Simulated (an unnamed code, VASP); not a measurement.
## One calculation of Ba16C, two programs

```xyz
17
Lattice="10.0400 0.0000 0.0000 0.0000 10.0400 0.0000 0.0000 0.0000 10.0400" Properties=species:S:1:pos:R:3 pbc="T T T"
Ba    0.2076   -0.0014    0.1322
Ba    4.8926   -0.0022    0.0935
Ba   -0.0981    5.0178   -0.1133
Ba    0.2059   -0.0014    4.8793
Ba    2.3189    2.3835    2.5072
Ba    5.0752    5.0184    0.0652
Ba    4.8938   -0.0022    4.9204
Ba    7.6445    2.4205    2.5057
Ba   -0.0991    5.0178    5.1264
Ba    2.3180    7.6526    2.5073
Ba    2.6105    2.6187    7.5257
Ba    5.0771    5.0184    4.9481
Ba    7.6449    7.6163    2.5057
Ba    7.4779    2.4314    7.5269
Ba    2.6101    7.4177    7.5257
Ba    7.4788    7.6052    7.5269
C     1.2786   -0.0016    2.5064
```

Alike in both runs: functional PBE; k mesh 2 × 2 × 2; occupations gaussian, width 0.15 eV; no spin polarisation.

The unnamed code relaxed the structure, and its values are those at the end. VASP's run is a single point on that final structure, the one shown.

|  | VASP | unnamed code |
| --- | --- | --- |
| version | VASP 6.6.1 | unnamed code |
| potentials or method | VASP PAW PBE potentials, release 64 (Ba_sv, C) | scalar-relativistic, plane waves, PAW |
| plane-wave cutoff (eV) | 520 | 420 |
| valence electrons in the cell | 164 | 164 |

The unnamed code gave:

| Property | Result |
| --- | --- |
| rms of the force components (eV/Å) | 0.006 |

Q: Which values does VASP return?

A: rms of the force components (eV/Å): 0.060.

With one functional, cell and mesh, what is left measures potentials, basis and numerics.

Neither program's run includes spin-orbit coupling.

Run times:

|  | unnamed code | VASP |
| --- | --- | --- |
| wall time | 43 s | not given |
| run on | 4 threads | 1 core |
| processor | Arm Neoverse V2 | virtual AMD Turin |
| launch command | `dft run input.yaml --threads 4 --pin off --max-ram 10240MiB --backend cpu --events-out ev --progress --plain --runs-dir out` | `mpirun -np 1 vasp_std > vasp.out` |

Each time is that of a single run on a shared host, so it is rough. The unnamed code's time covers its whole relaxation, of 5 steps. The unnamed code was a development build.
